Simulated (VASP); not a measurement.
# ZnS4 (I4/mmm) in VASP: single point with PBE

Aim: the single point of ZnS4 with PBE.

All numbers are computed with VASP 6.6.1; they aren't measurements. Logs are shortened: lines on timing, memory, paths and dates and some standing lists are left out, and cuts for length are marked.

**1. The cell of the first run**

It takes space group I4/mmm (No. 139, tetragonal). The conventional cell has a = 4.912 Å, b = 4.912 Å, c = 8.584 Å, α = 90.00°, β = 90.00°, γ = 90.00°. Zn (site symmetry 4/mmm) has 6 S at 2.46 to 3.27 Å within 3.3 Å. Within 3.2 Å of S (site symmetry mmm) lie 2 Zn at 2.46 Å and 4 S at 2.66 Å. S (site symmetry 4mm) has 5 S at 2.03 to 2.66 Å within 2.7 Å.

**2. Single point, PBE**

Contents of INCAR:

```
SYSTEM = ZnS4
PREC = Accurate
ENCUT = 500
EDIFF = 1E-6
ISMEAR = 0
SIGMA = 0.2
LREAL = .False.
LASPH = .True.
NELM = 120
ALGO = Normal
ISIF = 2
LWAVE = .False.
LCHARG = .False.
GGA = PE
NBANDS = 26
GGA_COMPAT = .False.
```

Contents of KPOINTS:

```
Automatic mesh
0
Gamma
  5 5 5
  0 0 0
```

Contents of POSCAR:

```
ZnS4
1.0
   -2.4560956459      2.4560956459      4.2918120118
    2.4560956459     -2.4560956459      4.2918120118
    2.4560956459      2.4560956459     -4.2918120118
Zn S
1 4
Direct
    0.0000000000      0.0000000000      0.0000000000
    0.5000000000      0.0000000000      0.5000000000
    0.0000000000      0.5000000000      0.5000000000
    0.3814996161      0.3814996161      0.0000000000
    0.6185003839      0.6185003839      0.0000000000
```

Potentials or basis: VASP PAW PBE potentials, release 64 (Zn, S).

Started as:

```
> cat potpaw_PBE.64/Zn/POTCAR potpaw_PBE.64/S/POTCAR > POTCAR
> mpirun -np 1 vasp_std > vasp.out
```

OUTCAR:

```text
SYSTEM = ZnS4
   PREC = Accurate
   ENCUT = 500
   EDIFF = 1E-6
   ISMEAR = 0
   LREAL = .False.
   LASPH = .True.
   NELM = 120
   ISIF = 2
   GGA = PE

 ion  position               nearest neighbor table
   1  0.000  0.000  0.000-   2 2.46   3 2.46   3 2.46   2 2.46
   2  0.500  0.000  0.500-   1 2.46   1 2.46   4 2.66   5 2.66   4 2.66   5 2.66
   3  0.000  0.500  0.500-   1 2.46   1 2.46   5 2.66   4 2.66   4 2.66   5 2.66
   4  0.381  0.381  0.000-   5 2.03   2 2.66   3 2.66   2 2.66   3 2.66
   5  0.619  0.619  0.000-   4 2.03   2 2.66   3 2.66   3 2.66   2 2.66

  LATTYP: Found a body centered tetragonal cell.
 ALAT       =     4.9121912918
 C/A-ratio  =     1.7474124100

  Lattice vectors:

 A1 = (  -2.4560956459,   2.4560956459,   4.2918120118)
 A2 = (   2.4560956459,  -2.4560956459,   4.2918120118)
 A3 = (   2.4560956459,   2.4560956459,  -4.2918120118)

Analysis of symmetry for initial positions (statically):
=====================================================================
 Subroutine PRICEL returns:
 Original cell was already a primitive cell.

 Routine SETGRP: Setting up the symmetry group for a
 body centered tetragonal supercell.

 Subroutine GETGRP returns: Found 16 space group operations
 (whereof 16 operations were pure point group operations)
 out of a pool of 16 trial point group operations.

The static configuration has the point symmetry D_4h.

Analysis of symmetry for dynamics (positions and initial velocities):
=====================================================================
 Subroutine PRICEL returns:
 Original cell was already a primitive cell.

 Routine SETGRP: Setting up the symmetry group for a
 body centered tetragonal supercell.

 Subroutine GETGRP returns: Found 16 space group operations
 (whereof 16 operations were pure point group operations)
 out of a pool of 16 trial point group operations.

The dynamic configuration has the point symmetry D_4h.

 Subroutine INISYM returns: Found 16 space group operations
 (whereof 16 operations are pure point group operations),
 and found     1 'primitive' translations

----------------------------------------------------------------------------------------

                                     Primitive cell

  volume of cell :     103.5598

  direct lattice vectors                    reciprocal lattice vectors
    -2.456095646  2.456095646  4.291812012     0.000000000  0.203575134  0.116500909
     2.456095646 -2.456095646  4.291812012     0.203575134  0.000000000  0.116500909
     2.456095646  2.456095646 -4.291812012     0.203575134  0.203575134  0.000000000

  length of vectors
     5.521273584  5.521273584  5.521273584     0.234553399  0.234553399  0.287898715

  position of ions in fractional coordinates (direct lattice)
     0.000000000  0.000000000  0.000000000
     0.500000000  0.000000000  0.500000000
     0.000000000  0.500000000  0.500000000
     0.381499616  0.381499616  0.000000000
     0.618500384  0.618500384  0.000000000

  ion indices of the primitive-cell ions
   primitive index   ion index
                 1           1
                 2           2
                 3           3
                 4           4
                 5           5

----------------------------------------------------------------------------------------

 KPOINTS: Automatic mesh

Automatic generation of k-mesh.
 Grid dimensions read from file:
 generate k-points for:    5    5    5

 Generating k-lattice:

  Cartesian coordinates                     Fractional coordinates (reciprocal lattice)
     0.000000000  0.040715027  0.023300182     0.200000000  0.000000000 -0.000000000
     0.040715027  0.000000000  0.023300182     0.000000000  0.200000000 -0.000000000
     0.040715027  0.040715027  0.000000000     0.000000000  0.000000000  0.200000000

  Length of vectors
     0.046910680  0.046910680  0.057579743

  Shift w.r.t. Gamma in fractional coordinates (k-lattice)
     0.000000000  0.000000000  0.000000000

 Subroutine IBZKPT returns following result:
 ===========================================

 Found     18 irreducible k-points:

 Following reciprocal coordinates:
            Coordinates               Weight
  0.000000  0.000000  0.000000      1.000000
  0.200000 -0.000000  0.000000      8.000000
  0.400000  0.000000  0.000000      8.000000
  0.200000  0.200000  0.000000      8.000000
  0.400000  0.200000 -0.000000     16.000000
 -0.400000  0.200000  0.000000     16.000000
[... 10 lines left out ...]
 -0.400000  0.400000  0.400000      4.000000
 -0.400000 -0.400000  0.400000      2.000000
   k-points           NKPTS =     18   k-points in BZ     NKDIM =     18   number of bands    NBANDS=     26
   number of dos      NEDOS =    301   number of ions     NIONS =      5
   total plane-waves  NPLWV =  64000
   dimension x,y,z NGX =    40 NGY =   40 NGZ =   40
   dimension x,y,z NGXF=    80 NGYF=   80 NGZF=   80
   ions per type =               1   4
   NGX,Y,Z   is equivalent  to a cutoff of  12.04, 12.04, 12.04 a.u.
   NGXF,Y,Z  is equivalent  to a cutoff of  24.09, 24.09, 24.09 a.u.
 SYSTEM =  ZnS4
   PREC   = accura    normal or accurate (medium, high low for compatibility)
   ISTART =      0    job   : 0-new  1-cont  2-samecut
   ICHARG =      2    charge: 1-file 2-atom 10-const
   ISPIN  =      1    spin polarized calculation?
   LNONCOLLINEAR =      F non collinear calculations
   LSORBIT =      F    spin-orbit coupling
   LASPH  =      T    aspherical Exc in radial PAW
   ENCUT  =  500.0 eV  36.75 Ry    6.06 a.u.  10.07 10.07 10.07*2*pi/ulx,y,z
   NELM   =    120;   NELMIN=  2; NELMDL= -5     # of ELM steps
   EDIFF  = 0.1E-05   stopping-criterion for ELM
   LREAL  =      F    real-space projection
   EDIFFG = 0.1E-04   stopping-criterion for IOM
   NSW    =      0    number of steps for IOM
   IBRION =     -1    ionic relax: 0-MD 1-quasi-New 2-CG
   NFREE  =      0    steps in history (QN), initial steepest desc. (CG)
   ISIF   =      2    stress and relaxation
   ISYM   =      2    0-nonsym 1-usesym 2-fastsym
   POTIM  = 0.5000    time-step for ionic-motion
   TEBEG  =    0.0;   TEEND  =   0.0 temperature during run
   PSTRESS=    0.0 pullay stress
   NELECT =      36.0000    total number of electrons
   NUPDOWN=      -1.0000    fix difference up-down
   EMIN   =  10.00;   EMAX   =-10.00  energy-range for DOS
   EFERMI =   0.00;   METHOD = LEGACY
   ISMEAR =     0;   SIGMA  =   0.20  broadening in eV -4-tet -1-fermi 0-gaus
   EFERMI_NEDOS =   21; number of points for ismear=-14 and -15
   IALGO  =     38    algorithm
   IMIX   =      4    mixing-type and parameters
     AMIX     =   0.40;   BMIX     =  1.00
     AMIX_MAG =   1.60;   BMIX_MAG =  1.00
  volume/ion in A,a.u.               =      20.71       139.77
  Fermi-wavevector in a.u.,A,eV,Ry     =   1.151097  2.175258 18.028050  1.325024
  Thomas-Fermi vector in A             =   2.287757
   LORBIT       =      0    0 simple, 1 ext, 2 COOP (PROOUT), +10 PAW based schemes
   GGA     = PE    functional components
   LHFCALC =     F    Hartree Fock is set to
   AEXX    =    0.0000 exact exchange contribution
   IVDW    =     0    specifies the selected vdW correction
   LEPSILON=     F    determine dielectric tensor
   LRPA    =     F    only Hartree local field effects (RPA)
 non-spin polarized calculation
 Gauss-broadening in eV      SIGMA  =   0.20
  energy-cutoff  :      500.00
  volume of cell :      103.56
 maximum number of plane-waves:      2644
   NGX = 21   NGY = 21   NGZ = 21

 number of electron      35.9999983 magnetization

 Free energy of the ion-electron system (eV)
  ---------------------------------------------------
  ext. energy  EPLUGINS =         0.00000000
  ---------------------------------------------------
  free energy    TOTEN  =       -15.71751098 eV

  energy without entropy =      -15.69657732  energy(sigma->0) =      -15.70704415

 E-fermi :   4.1246     XC(G=0):  -9.4347

 val. band max:        4.0515015731   @ k =  -0.4000   0.4000   0.4000
 cond. band min:       4.3742145516   @ k =  -0.2000  -0.4000   0.2000
 fundamental gap:      0.3227129785
 Fermi energy:         4.1246413144

 k-point     1 :       0.0000    0.0000    0.0000
  band No.  band energies     occupation
      1     -12.8169      2.00000
      2      -8.4031      2.00000
      3      -7.9062      2.00000
      4      -7.1669      2.00000
      5      -3.2635      2.00000
      6      -3.2448      2.00000
[... 18 lines left out ...]
     25      11.0647      0.00000
     26      12.3944      0.00000

 k-point     2 :       0.2000   -0.0000    0.0000
  band No.  band energies     occupation
      1     -12.6967      2.00000
      2      -8.6706      2.00000
      3      -8.0339      2.00000
      4      -7.2140      2.00000
      5      -3.3587      2.00000
      6      -3.2978      2.00000
[... 18 lines left out ...]
     25      10.6662      0.00000
     26      11.6363      0.00000

 k-point     3 :       0.4000    0.0000    0.0000
  band No.  band energies     occupation
      1     -12.4647      2.00000
      2      -9.2699      2.00000
      3      -7.9863      2.00000
      4      -7.2941      2.00000
      5      -3.6216      2.00000
      6      -3.4924      2.00000
[... 18 lines left out ...]
     25      10.6735      0.00000
     26      10.8282      0.00000

 k-point     4 :       0.2000    0.2000    0.0000
  band No.  band energies     occupation
      1     -12.5633      2.00000
      2      -8.7080      2.00000
      3      -8.4156      2.00000
      4      -7.2851      2.00000
      5      -3.3674      2.00000
      6      -3.2993      2.00000
[... 18 lines left out ...]
     25      10.7151      0.00000
     26      11.1162      0.00000

 k-point     5 :       0.4000    0.2000   -0.0000
  band No.  band energies     occupation
      1     -12.3458      2.00000
      2      -9.2125      2.00000
      3      -8.4415      2.00000
      4      -7.3109      2.00000
      5      -3.6211      2.00000
      6      -3.3195      2.00000
[... 18 lines left out ...]
     25      10.7064      0.00000
     26      10.8365      0.00000

 k-point     6 :      -0.4000    0.2000    0.0000
  band No.  band energies     occupation
      1     -12.3728      2.00000
      2      -9.1855      2.00000
      3      -8.4270      2.00000
      4      -7.2482      2.00000
      5      -3.6183      2.00000
      6      -3.3275      2.00000
[... 253 lines left out ...]
 k-point    15 :      -0.2000   -0.4000    0.2000
  band No.  band energies     occupation
      1     -12.6301      2.00000
      2      -8.7179      2.00000
      3      -8.0859      2.00000
      4      -7.4079      2.00000
      5      -3.3872      2.00000
      6      -3.3115      2.00000
[... 18 lines left out ...]
     25      10.8291      0.00000
     26      11.0736      0.00000

 k-point    16 :      -0.2000   -0.2000    0.2000
  band No.  band energies     occupation
      1     -12.7709      2.00000
      2      -8.4261      2.00000
      3      -7.9599      2.00000
      4      -7.3086      2.00000
      5      -3.2477      2.00000
      6      -3.2477      2.00000
[... 18 lines left out ...]
     25      11.6913      0.00000
     26      11.6917      0.00000

 k-point    17 :      -0.4000    0.4000    0.4000
  band No.  band energies     occupation
      1     -12.5877      2.00000
      2      -8.7421      2.00000
      3      -8.1041      2.00000
      4      -7.5434      2.00000
      5      -3.4031      2.00000
      6      -3.3318      2.00000
[... 18 lines left out ...]
     25      10.6612      0.00000
     26      11.6264      0.00000

 k-point    18 :      -0.4000   -0.4000    0.4000
  band No.  band energies     occupation
      1     -12.6935      2.00000
      2      -8.4625      2.00000
      3      -8.0155      2.00000
      4      -7.5577      2.00000
      5      -3.2399      2.00000
      6      -3.2399      2.00000
[... 18 lines left out ...]
     25      11.3841      0.00000
     26      11.3845      0.00000

------------------------ aborting loop because EDIFF is reached ----------------------------------------

  FORCE on cell =-STRESS in cart. coord.  units (eV):
  Direction    XX          YY          ZZ          XY          YZ          ZX
  --------------------------------------------------------------------------------------
  -------------------------------------------------------------------------------------
  Total       -0.0048369     -0.0048369     -0.2997580      0.0000000     -0.0000000      0.0000000
  in kB       -0.0748321     -0.0748321     -4.6375657      0.0000000     -0.0000000      0.0000000
  external PRESSURE =      -1.5957433 kB  Pullay stress =       0.0000000 kB

 VOLUME and BASIS-vectors are now :
 -----------------------------------------------------------------------------
  energy-cutoff  :      500.00
  volume of cell :      103.56
      direct lattice vectors                 reciprocal lattice vectors
    -2.456095646  2.456095646  4.291812012     0.000000000  0.203575134  0.116500909
     2.456095646 -2.456095646  4.291812012     0.203575134  0.000000000  0.116500909
     2.456095646  2.456095646 -4.291812012     0.203575134  0.203575134  0.000000000

 POSITION                                       TOTAL-FORCE (eV/Angst)
 -----------------------------------------------------------------------------------
      0.00000      0.00000      0.00000        -0.000000     -0.000000     -0.000000
      0.00000      2.45610      0.00000        -0.000000     -0.000000     -0.000000
      2.45610      0.00000      0.00000        -0.000000     -0.000000     -0.000000
      0.00000      0.00000      3.27465         0.000000      0.000000      0.157831
      0.00000      0.00000      5.30897        -0.000000     -0.000000     -0.157831
 -----------------------------------------------------------------------------------
    total drift:                                0.000000      0.000000      0.000000

  FREE ENERGIE OF THE ION-ELECTRON SYSTEM (eV)
  ---------------------------------------------------
  free  energy   TOTEN  =       -15.7175109832 eV

  energy  without entropy=      -15.6965773182  energy(sigma->0) =      -15.70704415
```

It took 46 s on 1 thread of Intel Xeon (Emerald Rapids), shared host; peak memory 0.24 GiB.

Results:

- Free energy: -15.7175 eV
- Pressure: -0.2 GPa
- Largest force: 0.158 eV/Å
- Band gap on the k mesh: zero (bands 18 and 19 overlap by 0.72 eV)

Forces on the atoms (eV/Å):
```
Zn   0.000  0.000  0.000
S    0.000  0.000  0.000
S    0.000  0.000  0.000
S    0.000  0.000  0.158
S    0.000  0.000 -0.158
```

Caveat: semilocal functionals underestimate gaps, and a narrow one can read as zero.

The gap in the log of VASP goes by the Fermi energy; the results here count the filled bands.